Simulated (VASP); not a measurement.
# Hf2N (P4_2/mnm) in VASP: a series of runs

The runs below take Hf2N through single point, with PBEsol.

All numbers are computed with VASP 6.6.1; they aren't measurements. Logs are shortened: lines on timing, memory, paths and dates and some standing lists are left out, and cuts for length are marked.

## (1) The cell of the first run

It takes space group P4_2/mnm (No. 136, tetragonal). The conventional cell has a = 5.295 Å, b = 5.295 Å, c = 3.227 Å, α = 90.00°, β = 90.00°, γ = 90.00°. Hf (site symmetry m2m) has 3 N at 2.21 to 2.22 Å within 2.9 Å. N (site symmetry mmm) has 6 Hf at 2.21 to 2.22 Å within 2.9 Å.

## (2) Single point, PBEsol

INCAR

```
PREC = Accurate ; ENCUT = 520
EDIFF = 1E-6 ; ISMEAR = 0
SIGMA = 0.1 ; LREAL = F
LASPH = T ; NELM = 60
ALGO = Normal ; ISIF = 2
LWAVE = F ; LCHARG = T
GGA = PS ; LELF = T
LVHAR = T ; NBANDS = 34
```

KPOINTS

```
Automatic mesh
0
Gamma
  8 8 12
```

POSCAR

```
Hf2N
1.0
    5.2953100724      0.0000000000      0.0000000000
    0.0000000000      5.2953100724      0.0000000000
    0.0000000000      0.0000000000      3.2272187857
Hf N
4 2
Direct
    0.2954631013      0.2954631013      0.0000000000
    0.7045368987      0.7045368987      0.0000000000
    0.7954631013      0.2045368987      0.5000000000
    0.2045368987      0.7954631013      0.5000000000
    0.0000000000      0.0000000000      0.0000000000
    0.5000000000      0.5000000000      0.5000000000
```

Potentials or basis: VASP PAW PBE potentials, release 64 (Hf_pv, N).

Launch:

```bash
$ cat potpaw_PBE.64/Hf_pv/POTCAR potpaw_PBE.64/N/POTCAR > POTCAR
$ mpirun -np 1 vasp_std > vasp.out
```

OUTCAR:

```text
PREC = Accurate
   ENCUT = 520
   EDIFF = 1E-6
   ISMEAR = 0
   LREAL = F
   LASPH = T
   NELM = 60
   ISIF = 2
   GGA = PS

 ion  position               nearest neighbor table
   1  0.295  0.295  0.000-   5 2.21   6 2.22   6 2.22   2 3.06   4 3.14   3 3.14   4 3.14   3 3.14
                             4 3.14   4 3.14   3 3.14   3 3.14   2 3.81   2 3.81
   2  0.705  0.705  0.000-   5 2.21   6 2.22   6 2.22   1 3.06   4 3.14   3 3.14   4 3.14   3 3.14
                             3 3.14   3 3.14   4 3.14   4 3.14   1 3.81   1 3.81
   3  0.795  0.205  0.500-   6 2.21   5 2.22   5 2.22   4 3.06   1 3.14   1 3.14   2 3.14   2 3.14
                             2 3.14   2 3.14   1 3.14   1 3.14   4 3.81   4 3.81
   4  0.205  0.795  0.500-   6 2.21   5 2.22   5 2.22   3 3.06   1 3.14   1 3.14   2 3.14   2 3.14
                             1 3.14   1 3.14   2 3.14   2 3.14   3 3.81   3 3.81
   5  0.000  0.000  0.000-   1 2.21   2 2.21   3 2.22   4 2.22   3 2.22   4 2.22
   6  0.500  0.500  0.500-   3 2.21   4 2.21   1 2.22   2 2.22   1 2.22   2 2.22

  LATTYP: Found a simple tetragonal cell.
 ALAT       =     5.2953100724
 C/A-ratio  =     0.6094485010

  Lattice vectors:

 A1 = (   5.2953100724,   0.0000000000,   0.0000000000)
 A2 = (   0.0000000000,   5.2953100724,   0.0000000000)
 A3 = (   0.0000000000,   0.0000000000,   3.2272187857)

Analysis of symmetry for initial positions (statically):
=====================================================================
 Subroutine PRICEL returns:
 Original cell was already a primitive cell.

 Routine SETGRP: Setting up the symmetry group for a
 simple tetragonal supercell.

 Subroutine GETGRP returns: Found 16 space group operations
 (whereof  8 operations were pure point group operations)
 out of a pool of 16 trial point group operations.

The static configuration has the point symmetry D_2h.
 The point group associated with its full space group is D_4h.

Analysis of symmetry for dynamics (positions and initial velocities):
=====================================================================
 Subroutine PRICEL returns:
 Original cell was already a primitive cell.

 Routine SETGRP: Setting up the symmetry group for a
 simple tetragonal supercell.

 Subroutine GETGRP returns: Found 16 space group operations
 (whereof  8 operations were pure point group operations)
 out of a pool of 16 trial point group operations.

The dynamic configuration has the point symmetry D_2h.
 The point group associated with its full space group is D_4h.

 Subroutine INISYM returns: Found 16 space group operations
 (whereof  8 operations are pure point group operations),
 and found     1 'primitive' translations
[... 103 lines left out ...]
   EDIFF  = 0.1E-05   stopping-criterion for ELM
   LREAL  =      F    real-space projection
   EDIFFG = 0.1E-04   stopping-criterion for IOM
   NSW    =      0    number of steps for IOM
   IBRION =     -1    ionic relax: 0-MD 1-quasi-New 2-CG
   NFREE  =      0    steps in history (QN), initial steepest desc. (CG)
   ISIF   =      2    stress and relaxation
   ISYM   =      2    0-nonsym 1-usesym 2-fastsym
   POTIM  = 0.5000    time-step for ionic-motion
   TEBEG  =    0.0;   TEEND  =   0.0 temperature during run
   PSTRESS=    0.0 pullay stress
   NELECT =      50.0000    total number of electrons
   NUPDOWN=      -1.0000    fix difference up-down
   EMIN   =  10.00;   EMAX   =-10.00  energy-range for DOS
   EFERMI =   0.00;   METHOD = LEGACY
   ISMEAR =     0;   SIGMA  =   0.10  broadening in eV -4-tet -1-fermi 0-gaus
   EFERMI_NEDOS =   21; number of points for ismear=-14 and -15
   IALGO  =     38    algorithm
   IMIX   =      4    mixing-type and parameters
     AMIX     =   0.40;   BMIX     =  1.00
     AMIX_MAG =   1.60;   BMIX_MAG =  1.00
  volume/ion in A,a.u.               =      15.08       101.78
  Fermi-wavevector in a.u.,A,eV,Ry     =   1.343366  2.538594 24.553521  1.804633
  Thomas-Fermi vector in A             =   2.471446
   LORBIT       =      0    0 simple, 1 ext, 2 COOP (PROOUT), +10 PAW based schemes
   GGA     = PS    functional components
   LHFCALC =     F    Hartree Fock is set to
   AEXX    =    0.0000 exact exchange contribution
   IVDW    =     0    specifies the selected vdW correction
   LEPSILON=     F    determine dielectric tensor
   LRPA    =     F    only Hartree local field effects (RPA)
 non-spin polarized calculation
 Gauss-broadening in eV      SIGMA  =   0.10
  energy-cutoff  :      520.00
  volume of cell :       90.49
 maximum number of plane-waves:      2464
 NGX is ok and might be reduce to    40

 number of electron      50.0000007 magnetization

 Free energy of the ion-electron system (eV)
  ---------------------------------------------------
  ext. energy  EPLUGINS =         0.00000000
  ---------------------------------------------------
  free energy    TOTEN  =       -67.50407983 eV

  energy without entropy =      -67.49146869  energy(sigma->0) =      -67.49777426

 E-fermi :   5.8846     XC(G=0): -12.1607

 val. band max:        5.8518088284   @ k =   0.3750   0.3750   0.3333
 cond. band min:       5.8884282887   @ k =   0.2500   0.2500   0.3333
 fundamental gap:      0.0366194603
 Fermi energy:         5.8846446049

 k-point     1 :       0.0000    0.0000    0.0000
  band No.  band energies     occupation
      1     -25.2572      2.00000
      2     -24.7382      2.00000
      3     -24.6741      2.00000
      4     -24.6741      2.00000
      5     -24.4370      2.00000
      6     -24.2863      2.00000
[... 877 lines left out ...]
     33       9.9509      0.00000
     34       9.9509      0.00000

 [... further k-points ...]
[... 5 lines left out ...]
  --------------------------------------------------------------------------------------
  -------------------------------------------------------------------------------------
  Total       -0.5202198     -0.5202198     -0.6015669      0.0000000      0.0000000      0.0000000
  in kB       -9.2105653     -9.2105653    -10.6508274      0.0000000      0.0000000      0.0000000
  external PRESSURE =      -9.6906527 kB  Pullay stress =       0.0000000 kB

 VOLUME and BASIS-vectors are now :
 -----------------------------------------------------------------------------
  energy-cutoff  :      520.00
  volume of cell :       90.49
      direct lattice vectors                 reciprocal lattice vectors
     5.295310072  0.000000000  0.000000000     0.188846354  0.000000000  0.000000000
     0.000000000  5.295310072  0.000000000     0.000000000  0.188846354  0.000000000
     0.000000000  0.000000000  3.227218786     0.000000000  0.000000000  0.309864334

 POSITION                                       TOTAL-FORCE (eV/Angst)
 -----------------------------------------------------------------------------------
      1.56457      1.56457      0.00000         0.001936      0.001936      0.000000
      3.73074      3.73074      0.00000        -0.001936     -0.001936      0.000000
      4.21222      1.08309      1.61361         0.001936     -0.001936      0.000000
      1.08309      4.21222      1.61361        -0.001936      0.001936      0.000000
      0.00000      0.00000      0.00000         0.000000      0.000000      0.000000
      2.64766      2.64766      1.61361         0.000000      0.000000      0.000000
 -----------------------------------------------------------------------------------
    total drift:                               -0.000000      0.000000     -0.000000

  FREE ENERGIE OF THE ION-ELECTRON SYSTEM (eV)
  ---------------------------------------------------
  free  energy   TOTEN  =       -67.5040798311 eV

  energy  without entropy=      -67.4914686880  energy(sigma->0) =      -67.49777426
```

OSZICAR:

```text
N       E                     dE             d eps       ncg     rms          rms(c)
DAV:   1     0.220283789902E+03    0.22028E+03   -0.27587E+04  7140   0.145E+03
DAV:   2    -0.590383780036E+02   -0.27932E+03   -0.26740E+03  8666   0.359E+02
DAV:   3    -0.739041456183E+02   -0.14866E+02   -0.14438E+02  9204   0.601E+01
DAV:   4    -0.741634251339E+02   -0.25928E+00   -0.25787E+00  8816   0.827E+00
DAV:   5    -0.741685602005E+02   -0.51351E-02   -0.51277E-02  9064   0.974E-01    0.105E+02
DAV:   6    -0.679234053786E+02    0.62452E+01   -0.33593E+01  8548   0.234E+01    0.737E+01
DAV:   7    -0.677046409925E+02    0.21876E+00   -0.52138E+00  8462   0.105E+01    0.185E+01
DAV:   8    -0.675145309507E+02    0.19011E+00   -0.80219E-01  8906   0.383E+00    0.282E+00
DAV:   9    -0.675084076774E+02    0.61233E-02   -0.15381E-01  8378   0.175E+00    0.280E+00
DAV:  10    -0.675042479900E+02    0.41597E-02   -0.31536E-02  8682   0.765E-01    0.936E-01
DAV:  11    -0.675042569110E+02   -0.89210E-05   -0.42741E-03  8756   0.302E-01    0.700E-01
DAV:  12    -0.675040786175E+02    0.17829E-03   -0.49888E-04  8566   0.988E-02    0.258E-01
DAV:  13    -0.675040797297E+02   -0.11122E-05   -0.97004E-05  8860   0.399E-02    0.931E-03
DAV:  14    -0.675040798311E+02   -0.10133E-06   -0.23269E-06  7022   0.816E-03
   1 F= -.67504080E+02 E0= -.67497774E+02  d E =-.126111E-01
```

Wall time 6.2 min (1 thread of Intel Xeon 8481C, shared host); peak memory 0.36 GiB.

Results:

| Quantity | Value |
| --- | --- |
| Free energy | -67.5041 eV |
| Pressure | -1.0 GPa |
| Band gap on the k mesh | zero (bands 25 and 26 overlap by 2.70 eV) |

Forces on the atoms (eV/Å):
```
Hf   0.002  0.002  0.000
Hf  -0.002 -0.002  0.000
Hf   0.002 -0.002  0.000
Hf  -0.002  0.002  0.000
N    0.000  0.000  0.000
N    0.000  0.000  0.000
```

Caveat: the PAW data sets were made with another functional, which shifts forces and pressure a little; spin-orbit coupling is left out, which moves the levels of the heavy elements.

## (3) Single point, PBEsol

INCAR

```
SYSTEM = Hf2N
ALGO = Normal ; EDIFF = 1E-6
ENCUT = 520 ; GGA = PS
ISIF = 2 ; ISMEAR = 0
LASPH = .True. ; LCHARG = .False.
LREAL = .False. ; LWAVE = .False.
NBANDS = 34 ; NELM = 80
PREC = Accurate ; SIGMA = 0.15
```

KPOINTS

```
k-points
0
Gamma
  8 8 14
  0 0 0
```

POSCAR is that of step 2.

Potentials or basis: VASP PAW PBE potentials, release 64 (Hf_pv, N).

Launch:

```bash
$ cat potpaw_PBE.64/Hf_pv/POTCAR potpaw_PBE.64/N/POTCAR > POTCAR
$ mpirun -np 1 vasp_std > vasp.out
```

OUTCAR:

```text
SYSTEM = Hf2N
   EDIFF = 1E-6
   ENCUT = 520
   GGA = PS
   ISIF = 2
   ISMEAR = 0
   LASPH = .True.
   LREAL = .False.
   NELM = 80
   PREC = Accurate

 ion  position               nearest neighbor table
   1  0.295  0.295  0.000-   5 2.21   6 2.22   6 2.22   2 3.06   4 3.14   3 3.14   4 3.14   3 3.14
                             4 3.14   4 3.14   3 3.14   3 3.14   2 3.81   2 3.81
   2  0.705  0.705  0.000-   5 2.21   6 2.22   6 2.22   1 3.06   4 3.14   3 3.14   4 3.14   3 3.14
                             3 3.14   3 3.14   4 3.14   4 3.14   1 3.81   1 3.81
   3  0.795  0.205  0.500-   6 2.21   5 2.22   5 2.22   4 3.06   1 3.14   1 3.14   2 3.14   2 3.14
                             2 3.14   2 3.14   1 3.14   1 3.14   4 3.81   4 3.81
[... 1103 lines left out ...]
  Total       -0.4902005     -0.4902005     -0.6501693     -0.0000000      0.0000000      0.0000000
  in kB       -8.6790694     -8.6790694    -11.5113389     -0.0000000      0.0000000      0.0000000
  external PRESSURE =      -9.6231593 kB  Pullay stress =       0.0000000 kB

 VOLUME and BASIS-vectors are now :
 -----------------------------------------------------------------------------
  energy-cutoff  :      520.00
  volume of cell :       90.49
      direct lattice vectors                 reciprocal lattice vectors
     5.295310072  0.000000000  0.000000000     0.188846354  0.000000000  0.000000000
     0.000000000  5.295310072  0.000000000     0.000000000  0.188846354  0.000000000
     0.000000000  0.000000000  3.227218786     0.000000000  0.000000000  0.309864334

 POSITION                                       TOTAL-FORCE (eV/Angst)
 -----------------------------------------------------------------------------------
      1.56457      1.56457      0.00000        -0.004344     -0.004344      0.000000
      3.73074      3.73074      0.00000         0.004344      0.004344      0.000000
      4.21222      1.08309      1.61361        -0.004344      0.004344      0.000000
      1.08309      4.21222      1.61361         0.004344     -0.004344      0.000000
      0.00000      0.00000      0.00000         0.000000      0.000000      0.000000
      2.64766      2.64766      1.61361         0.000000      0.000000      0.000000
 -----------------------------------------------------------------------------------
    total drift:                               -0.000000      0.000000     -0.000000

  FREE ENERGIE OF THE ION-ELECTRON SYSTEM (eV)
  ---------------------------------------------------
  free  energy   TOTEN  =       -67.5101289251 eV

  energy  without entropy=      -67.4818167653  energy(sigma->0) =      -67.49597285
```

OSZICAR:

```text
N       E                     dE             d eps       ncg     rms          rms(c)
DAV:   1     0.218660904583E+03    0.21866E+03   -0.27511E+04  8168   0.145E+03
DAV:   2    -0.596795183323E+02   -0.27834E+03   -0.26665E+03 10086   0.357E+02
DAV:   3    -0.739340539508E+02   -0.14255E+02   -0.13901E+02 10512   0.594E+01
DAV:   4    -0.741710693804E+02   -0.23702E+00   -0.23592E+00 10062   0.810E+00
DAV:   5    -0.741759250606E+02   -0.48557E-02   -0.48490E-02 10380   0.959E-01    0.105E+02
DAV:   6    -0.679244436551E+02    0.62515E+01   -0.33577E+01  9812   0.234E+01    0.737E+01
DAV:   7    -0.677079557430E+02    0.21649E+00   -0.51826E+00  9650   0.105E+01    0.185E+01
DAV:   8    -0.675205097352E+02    0.18745E+00   -0.79735E-01 10196   0.382E+00    0.281E+00
DAV:   9    -0.675142488286E+02    0.62609E-02   -0.15008E-01  9542   0.173E+00    0.277E+00
DAV:  10    -0.675103227819E+02    0.39260E-02   -0.30803E-02  9884   0.759E-01    0.959E-01
DAV:  11    -0.675103125715E+02    0.10210E-04   -0.45104E-03 10006   0.307E-01    0.707E-01
DAV:  12    -0.675101276133E+02    0.18496E-03   -0.52708E-04  9824   0.101E-01    0.260E-01
DAV:  13    -0.675101288208E+02   -0.12075E-05   -0.96965E-05  9994   0.401E-02    0.923E-03
DAV:  14    -0.675101289251E+02   -0.10435E-06   -0.21238E-06  7600   0.793E-03
   1 F= -.67510129E+02 E0= -.67495973E+02  d E =-.283122E-01
```

stdout:

```text
POSCAR found type information on POSCAR HfN
 POSCAR found :  2 types and       6 ions
 scaLAPACK will be used
 -----------------------------------------------------------------------------
|                                                                             |
|                                                                             |
|     You enforced a specific xc type in the INCAR file but a different       |
|     I HOPE YOU KNOW WHAT YOU ARE DOING!                                     |
|                                                                             |
 -----------------------------------------------------------------------------

 LDA part: xc-table for (Slater+PW92), standard interpolation
 POSCAR, INCAR and KPOINTS ok, starting setup
 FFT: planning ... GRIDC
 FFT: planning ... GRID_SOFT
 FFT: planning ... GRID
 WAVECAR not read
 entering main loop
```

Wall time 5.4 min (1 thread of Intel Xeon 8481C, shared host); peak memory 0.39 GiB.

What came out:

```
Free energy            : -67.5101 eV
Pressure               : -1.0 GPa
Largest force          : 0.006 eV/Å
Band gap on the k mesh : zero (bands 25 and 26 overlap by 2.70 eV)
```

Forces on the atoms (eV/Å):
```
Hf  -0.004 -0.004  0.000
Hf   0.004  0.004  0.000
Hf  -0.004  0.004  0.000
Hf   0.004 -0.004  0.000
N    0.000  0.000  0.000
N    0.000  0.000  0.000
```

Stress tensor (GPa, compression positive):
```
-0.87  0.00  0.00
 0.00 -0.87  0.00
 0.00  0.00 -1.15
```

Caveat: the PAW data sets were made with another functional, which shifts forces and pressure a little; spin-orbit coupling is left out, which moves the levels of the heavy elements.

The gap in the log of VASP goes by the Fermi energy; the results here count the filled bands.